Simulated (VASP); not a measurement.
# Li in VASP: single point with PBE+D3(BJ)

Aim: the single point of Li with PBE+D3(BJ).

Everything below comes from runs of VASP 6.6.1. Logs are shortened: lines on timing, memory, paths and dates and some standing lists are left out, and cuts for length are marked.

## (1) The cell of the first run

The cell holds a slab with vacuum, 27 atoms: a = 8.639 Å, b = 8.639 Å, c = 25.759 Å, α = 90.00°, β = 90.00°, γ = 109.47°.

## (2) Single point, PBE+D3(BJ)

File INCAR:

```
SYSTEM = Li
PREC = Accurate
ENCUT = 520
EDIFF = 1E-7
ISMEAR = 0
SIGMA = 0.1
LREAL = Auto
LASPH = .TRUE.
NELM = 80
ALGO = Normal
ISIF = 2
LWAVE = .FALSE.
LCHARG = .FALSE.
LDIPOL = .TRUE.
IDIPOL = 3
DIPOL = 0.5 0.5 0.400
GGA = PE
IVDW = 12
NBANDS = 60
```

File KPOINTS:

```
Automatic mesh
0
G
  3 3 1
  0 0 0
```

File POSCAR:

```
Li
1.0
    8.6387373918      0.0000000000      0.0000000000
   -2.8795791306      8.1446797208      0.0000000000
    0.0000000000      0.0000000000     25.7589330293
Li
27
Direct
    0.1666666667      0.1666666667      0.3105718700
    0.1666666667      0.5000000000      0.3105718700
    0.1666666667      0.8333333333      0.3105718700
    0.5000000000      0.1666666667      0.3105718700
    0.5000000000      0.5000000000      0.3105718700
    0.5000000000      0.8333333333      0.3105718700
    0.8333333333      0.1666666667      0.3105718700
    0.8333333333      0.5000000000      0.3105718700
    0.8333333333      0.8333333333      0.3105718700
    0.3324388590      0.3340494140      0.3995888747
    0.3319625671      0.6673276243      0.4000317943
    0.3320763517      0.0001144605      0.4003751938
    0.6655049300      0.3338533950      0.3995565873
    0.6653591902      0.6673713427      0.4000019422
    0.6659934409      0.0012309951      0.3999085635
   -0.0012636079      0.3340790762      0.3993891164
   -0.0008706392      0.6676228564      0.4001988270
   -0.0009914244      0.0006087693      0.4001339000
    0.4963520333      0.5011008497      0.4889938365
    0.4977036526      0.8350616630      0.4884176881
    0.4992092411      0.1696948178      0.4889668647
    0.8291460828      0.5006329578      0.4887616696
    0.8299997862      0.8351676834      0.4890506816
    0.8328762108      0.1692613272      0.4889308894
    0.1632183431      0.5005911398      0.4884196287
    0.1628619759      0.8351557189      0.4898092226
    0.1655005434      0.1696527776      0.4887600244
```

Potentials or basis: VASP PAW PBE potentials, release 64 (Li_sv).

Run with:

```
> cat potpaw_PBE.64/Li_sv/POTCAR > POTCAR
> mpirun -np 1 vasp_std > vasp.out
```

OUTCAR:

```text
SYSTEM = Li
   PREC = Accurate
   ENCUT = 520
   EDIFF = 1E-7
   ISMEAR = 0
   LREAL = Auto
   LASPH = .TRUE.
   NELM = 80
   ISIF = 2
   GGA = PE
   IVDW = 12
 IVDW          = 12

 ion  position               nearest neighbor table
   1  0.167  0.167  0.311-
   2  0.167  0.500  0.311-
   3  0.167  0.833  0.311-
   4  0.500  0.167  0.311-
   5  0.500  0.500  0.311-
   6  0.500  0.833  0.311-
[... 19 lines left out ...]
  26  0.163  0.835  0.490-
  27  0.166  0.170  0.489-

  LATTYP: Found a base centered orthorhombic cell.
 ALAT       =     9.9751547172
 B/A-ratio  =     1.4142135624
 C/A-ratio  =     2.5823091230

  Lattice vectors:

 A1 = (   8.6387373918,   0.0000000000,   0.0000000000)
 A2 = (  -2.8795791306,   8.1446797208,   0.0000000000)
 A3 = (   0.0000000000,   0.0000000000,  25.7589330293)

Analysis of symmetry for initial positions (statically):
=====================================================================
 Subroutine PRICEL returns:
 Original cell was already a primitive cell.

 Routine SETGRP: Setting up the symmetry group for a
 base centered orthorhombic supercell.

 Subroutine GETGRP returns: Found  1 space group operations
 (whereof  1 operations were pure point group operations)
 out of a pool of  8 trial point group operations.

The static configuration has the point symmetry C_1 .

Analysis of symmetry for dynamics (positions and initial velocities):
=====================================================================
 Subroutine PRICEL returns:
 Original cell was already a primitive cell.

 Routine SETGRP: Setting up the symmetry group for a
 base centered orthorhombic supercell.

 Subroutine GETGRP returns: Found  1 space group operations
 (whereof  1 operations were pure point group operations)
 out of a pool of  8 trial point group operations.

The dynamic configuration has the point symmetry C_1 .

 Subroutine INISYM returns: Found  1 space group operations
 (whereof  1 operations are pure point group operations),
 and found     1 'primitive' translations

----------------------------------------------------------------------------------------

                                     Primitive cell

[... 126 lines left out ...]
   ISIF   =      2    stress and relaxation
   ISYM   =      2    0-nonsym 1-usesym 2-fastsym
   POTIM  = 0.5000    time-step for ionic-motion
   TEBEG  =    0.0;   TEEND  =   0.0 temperature during run
   PSTRESS=    0.0 pullay stress
   NELECT =      81.0000    total number of electrons
   NUPDOWN=      -1.0000    fix difference up-down
   EMIN   =  10.00;   EMAX   =-10.00  energy-range for DOS
   EFERMI =   0.00;   METHOD = LEGACY
   ISMEAR =     0;   SIGMA  =   0.10  broadening in eV -4-tet -1-fermi 0-gaus
   EFERMI_NEDOS =   21; number of points for ismear=-14 and -15
   IALGO  =     38    algorithm
   IMIX   =      4    mixing-type and parameters
     AMIX     =   0.40;   BMIX     =  1.00
     AMIX_MAG =   1.60;   BMIX_MAG =  1.00
  volume/ion in A,a.u.               =      67.13       452.99
  Fermi-wavevector in a.u.,A,eV,Ry     =   0.580968  1.097871  4.592295  0.337524
  Thomas-Fermi vector in A             =   1.625287
   LORBIT       =      0    0 simple, 1 ext, 2 COOP (PROOUT), +10 PAW based schemes
   GGA     = PE    functional components
   LHFCALC =     F    Hartree Fock is set to
   AEXX    =    0.0000 exact exchange contribution
   IVDW    =    12    specifies the selected vdW correction
   LEPSILON=     F    determine dielectric tensor
   LRPA    =     F    only Hartree local field effects (RPA)
 non-spin polarized calculation
 Gauss-broadening in eV      SIGMA  =   0.10
  energy-cutoff  :      520.00
  volume of cell :     1812.39
 maximum number of plane-waves:     48870
   NGX = 33   NGY = 33   NGZ = 95

 dipolmoment           0.000000      0.000000      0.000670 electrons x Angstroem

 number of electron      81.0000021 magnetization

 dipolmoment           0.000000      0.000000     -0.001702 electrons x Angstroem

 Free energy of the ion-electron system (eV)
  ---------------------------------------------------
  ext. energy  EPLUGINS =         0.00000000
  ---------------------------------------------------
  free energy    TOTEN  =       -46.59125975 eV

  energy without entropy =      -46.48425515  energy(sigma->0) =      -46.53775745

 E-fermi :  -2.0530     XC(G=0):  -2.6629

 val. band max:       -2.2172593241   @ k =   0.0000   0.0000   0.0000
 cond. band min:      -2.0496107214   @ k =   0.3333   0.3333   0.0000
 fundamental gap:      0.1676486027
 Fermi energy:        -2.0530322792

 k-point     1 :       0.0000    0.0000    0.0000
  band No.  band energies     occupation
      1     -48.9133      2.00000
      2     -48.9070      2.00000
      3     -48.8983      2.00000
      4     -48.8975      2.00000
      5     -48.8967      2.00000
      6     -48.8962      2.00000
[... 264 lines left out ...]
     51      -0.9277      0.00000
     52      -0.9110      0.00000
 [bands above 52 left out]

------------------------ aborting loop because EDIFF is reached ----------------------------------------

 vacuum level on the upper side and lower side of the slab       (xc-potential included)        -0.045        -0.042

 Edisp (eV)   -3.54853

 E8    (eV) :    -1.5469

  FORCE on cell =-STRESS in cart. coord.  units (eV):
  Direction    XX          YY          ZZ          XY          YZ          ZX
  --------------------------------------------------------------------------------------
  -------------------------------------------------------------------------------------
  Total       2.16670     2.17178    -0.22922     0.00535     0.01183     0.01888
  in kB       1.91539     1.91988    -0.20263     0.00473     0.01046     0.01669
  external pressure =        1.21 kB  Pullay stress =        0.00 kB

 VOLUME and BASIS-vectors are now :
 -----------------------------------------------------------------------------
  energy-cutoff  :      520.00
  volume of cell :     1812.39
      direct lattice vectors                 reciprocal lattice vectors
     8.638737392  0.000000000  0.000000000     0.115757657  0.040926512  0.000000000
    -2.879579131  8.144679721  0.000000000     0.000000000  0.122779536  0.000000000
     0.000000000  0.000000000 25.758933029     0.000000000  0.000000000  0.038821484

 POSITION                                       TOTAL-FORCE (eV/Angst)
 -----------------------------------------------------------------------------------
      0.95986      1.35745      8.00000        -0.001169     -0.001419     -0.002905
      0.00000      4.07234      8.00000         0.001802      0.004530     -0.005012
     -0.95986      6.78723      8.00000         0.001619     -0.001020      0.003444
      3.83944      1.35745      8.00000        -0.002981     -0.005756      0.000918
      2.87958      4.07234      8.00000        -0.000485      0.003175     -0.003432
      1.91972      6.78723      8.00000        -0.001446     -0.000627      0.005313
[... 19 lines left out ...]
     -0.99798      6.80208     12.61696         0.013365     -0.003520      0.004178
      0.94119      1.38177     12.58994         0.009383     -0.010538      0.008835
 -----------------------------------------------------------------------------------
    total drift:                                0.005010     -0.004690     -0.011856

  FREE ENERGIE OF THE ION-ELECTRON SYSTEM (eV)
  ---------------------------------------------------
  free  energy   TOTEN  =       -50.1397919011 eV

  energy  without entropy=      -50.0327872962  energy(sigma->0) =      -50.08628960

 vacuum level on the upper side and lower side of the slab         1.256         1.260
```

It took 19 min on 1 thread of Intel Xeon Platinum 8488C (Sapphire Rapids), shared host; peak memory 1.5 GiB.

What came out:

```yaml
Free_energy: -50.1398 eV
Largest_force: 0.025 eV/Å
Band_gap_on_the_k_mesh: zero (an odd number of electrons rules out a gap without spin polarisation)
Dispersion_energy_per_atom: -0.131 eV
```

Forces in eV/Å, atoms in the order of the input:
```
Li  -0.001 -0.001 -0.003
Li   0.002  0.005 -0.005
Li   0.002 -0.001  0.003
Li  -0.003 -0.006  0.001
Li   0.000  0.003 -0.003
Li  -0.001 -0.001  0.005
Li  -0.003 -0.002 -0.012
Li   0.001  0.003  0.000
Li  -0.002 -0.001  0.002
Li  -0.004 -0.002  0.003
Li   0.002 -0.004 -0.020
Li   0.002  0.004 -0.015
Li   0.002  0.001  0.001
Li   0.000  0.003 -0.009
Li   0.003 -0.002 -0.011
Li   0.003 -0.002  0.004
Li  -0.003 -0.001 -0.011
Li  -0.001  0.000 -0.014
Li  -0.003  0.011  0.007
Li  -0.012  0.003  0.022
Li   0.002 -0.015  0.005
Li   0.006  0.013  0.009
Li   0.002 -0.005  0.011
Li  -0.007 -0.006  0.002
Li  -0.009  0.015  0.016
Li   0.013 -0.004  0.004
Li   0.009 -0.011  0.009
```

Caveat: the cutoff is under 1.25 times the usual one of these potentials, so pressure, stress and relaxed cells hold a basis-set (Pulay) error.

The gap in the log of VASP goes by the Fermi energy; the results here count the filled bands.